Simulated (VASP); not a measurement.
Write the native input for VASP 6.6.1 that does the following.

```yaml
Task: single point
Functional: PBEsol
Potentials_or_basis: VASP PAW PBE potentials, release 64 (Ru_pv, Cl, Br)
Cutoff: 520 eV
k_mesh: 12 × 12 × 1
Occupations: fermi-dirac, width 0.02 eV
Spin: no spin polarisation
Dipole_correction: yes
Further_INCAR_settings: ALGO = Normal; EDIFF = 1e-06; NBANDS = 21
```

The structure of RuBrCl lies in POSCAR:

```
RuBrCl
1.0
    3.6385196692      0.0000000000      0.0000000000
   -1.8192598346      3.1510504657      0.0000000000
    0.0000000000      0.0000000000     29.9556252544
Ru Cl Br
1 1 1
Direct
    0.0000000000      0.0000000000      0.3013249562
    0.3333333333      0.6666666667      0.3414800402
    0.6666666667      0.3333333333      0.2585282180
```

These files were run (other wordings do the same):

INCAR

```
SYSTEM = RuBrCl
  PREC = Accurate
  ENCUT = 520
  EDIFF = 1E-6
  ISMEAR = -1
  SIGMA = 0.02
  LREAL = .False.
  LASPH = .True.
  NELM = 60
  ALGO = Normal
  ISIF = 2
  LWAVE = .False.
  LCHARG = .False.
  LDIPOL = .True.
  IDIPOL = 3
  DIPOL = 0.5 0.5 0.300
  GGA = PS
  NBANDS = 21
```

KPOINTS

```
regular mesh
0
Gamma
  12 12 1
  0 0 0
```

Potentials or basis: VASP PAW PBE potentials, release 64 (Ru_pv, Cl, Br).

Launch:

```bash
$ cat potpaw_PBE.64/Ru_pv/POTCAR potpaw_PBE.64/Cl/POTCAR potpaw_PBE.64/Br/POTCAR > POTCAR
$ mpirun -np 1 vasp_std > vasp.out
```

It gave:

```yaml
Largest_force: 0.016 eV/Å
Band_gap_on_the_k_mesh: 1.14 eV (least direct gap 1.15 eV)
```

Caveat: the PAW data sets were made with another functional, which shifts forces and pressure a little.

Wall time 4.8 min on 1 thread of Oxide Virtual Turin-like Processor, on a shared host, peak memory 0.48 GiB.
